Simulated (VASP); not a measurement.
# YBi3P4: single point with PBEsol

Crystal: YBi3P4.

```
CELL_PARAMETERS angstrom
-2.89657 2.84615 4.12821
2.83941 -2.89972 4.13070
4.09291 4.08421 -4.13909
ATOMIC_POSITIONS crystal
Y 0.07996 0.08228 0.99557
Bi 0.79782 0.30027 0.51371
Bi 0.54351 0.54582 0.00024
Bi 0.29797 0.80010 0.51369
P 0.57606 0.07491 0.99853
P 0.81770 0.82000 0.49986
P 0.31515 0.31745 0.49406
P 0.07260 0.57838 0.99853
```

| Item | Value |
| --- | --- |
| Program | VASP 6.6.1 |
| Task | single point |
| Functional | PBEsol |
| Potentials or basis | VASP PAW PBE potentials, release 64 (Y_sv, Bi_d, P) |
| Cutoff | 520 eV |
| k mesh | 4 × 4 × 4 |
| Occupations | fermi-dirac, width 0.05 eV |
| Spin | no spin polarisation |

```json
{"Pressure": "0.0 GPa", "Largest force": "0.006 eV/Å", "Band gap on the k mesh": "0.26 eV (least direct gap 0.53 eV)"}
```

Forces on the atoms (eV/Å):
```
Y   -0.002 -0.002  0.005
Bi   0.001  0.002  0.000
Bi  -0.001 -0.001 -0.003
Bi   0.002  0.002  0.000
P   -0.001  0.002  0.001
P   -0.001 -0.001 -0.003
P    0.000  0.000 -0.002
P    0.002 -0.001  0.001
```

Levels at points of the mesh, in eV from the valence-band top:
| k point | band 34 | band 35 | band 36 | band 37 | band 38 | band 39 | band 40 | band 41 | band 42 | band 43 |
| --- | --- | --- | --- | --- | --- | --- | --- | --- | --- | --- |
| (0.00, 0.00, 0.00) | -1.51 | -1.24 | -0.68 | -0.64 | 0.00 | 0.81 | 1.13 | 2.10 | 2.14 | 2.76 |
| (0.50, 0.00, 0.00) | -1.50 | -1.36 | -1.09 | -0.59 | -0.26 | 1.00 | 1.37 | 1.78 | 1.82 | 1.85 |
| (0.00, 0.50, 0.00) | -1.50 | -1.36 | -1.09 | -0.59 | -0.26 | 1.00 | 1.37 | 1.78 | 1.82 | 1.85 |
| (0.50, 0.50, 0.00) | -1.21 | -0.99 | -0.89 | -0.82 | -0.30 | 0.40 | 0.44 | 0.68 | 0.76 | 1.33 |
| (0.00, 0.00, 0.50) | -2.71 | -2.65 | -1.05 | -0.94 | -0.71 | 0.95 | 1.02 | 1.04 | 1.94 | 3.02 |
| (0.50, 0.00, 0.50) | -1.49 | -1.32 | -1.14 | -0.54 | -0.31 | 1.02 | 1.38 | 1.80 | 1.81 | 1.88 |
| (0.00, 0.50, 0.50) | -1.49 | -1.32 | -1.14 | -0.54 | -0.31 | 1.02 | 1.38 | 1.80 | 1.81 | 1.88 |
| (0.50, 0.50, 0.50) | -1.26 | -1.19 | -1.04 | -0.51 | -0.27 | 0.26 | 0.39 | 0.69 | 1.02 | 1.15 |

Wall time 4.5 min on 1 thread of Intel(R) Xeon(R) 6975P-C (Granite Rapids) (shared host), peak memory 0.54 GiB.

Caveat: the PAW data sets were made with another functional, which shifts forces and pressure a little; spin-orbit coupling is left out, which moves the levels of the heavy elements. A k mesh can miss the band edges.
